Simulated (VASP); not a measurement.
Runs of VASP 6.6.1 on TiC. The structure is that of space group Fm-3m (No. 225), or close to it. The cells are those of the table. 

```tsv
task	cell	gap on the mesh (eV)	pressure (GPa)
single point	a = 2.980 Å, angles 60.0°, 2 atoms	none	10.6
relaxation of cell and atoms	relaxed to 20 GPa from a = 3.054 Å, angles 60.0°, 2 atoms	none	20.0
relaxation of cell and atoms	relaxed to 30 GPa from a = 3.054 Å, angles 60.0°, 2 atoms	none	30.0
single point	a = 2.925 Å, angles 60.0°, 2 atoms	none	30.5
single point	a = 2.951 Å, angles 60.0°, 2 atoms	none	(a)
```

Alike in all rows: level LDA; potentials or basis VASP PAW LDA potentials, release 64 (Ti_sv, C); no spin polarisation; k mesh 11 × 11 × 11; cutoff (eV) 600; smearing fermi-dirac 0.1 eV.

Q: Fill in the values left out.

A: (a) 20.6.

Caveats: the cell stands under pressure (at least some runs); the cell is relaxed towards a set pressure, so the run minimises the enthalpy, not the energy (at least some runs).

A gap of «none» marks levels without a gap at the run's occupations.

Wall time of the runs with 2 atoms in the input: LDA single point (3 runs), 16 to 28 s each; LDA cell relaxation (2 runs), 53 to 62 s each. They ran on one MPI rank of Intel Xeon (Emerald Rapids) or Intel Xeon 8481C. Each time covers all that its run computed. The hosts were shared with other jobs, which can slow a run.
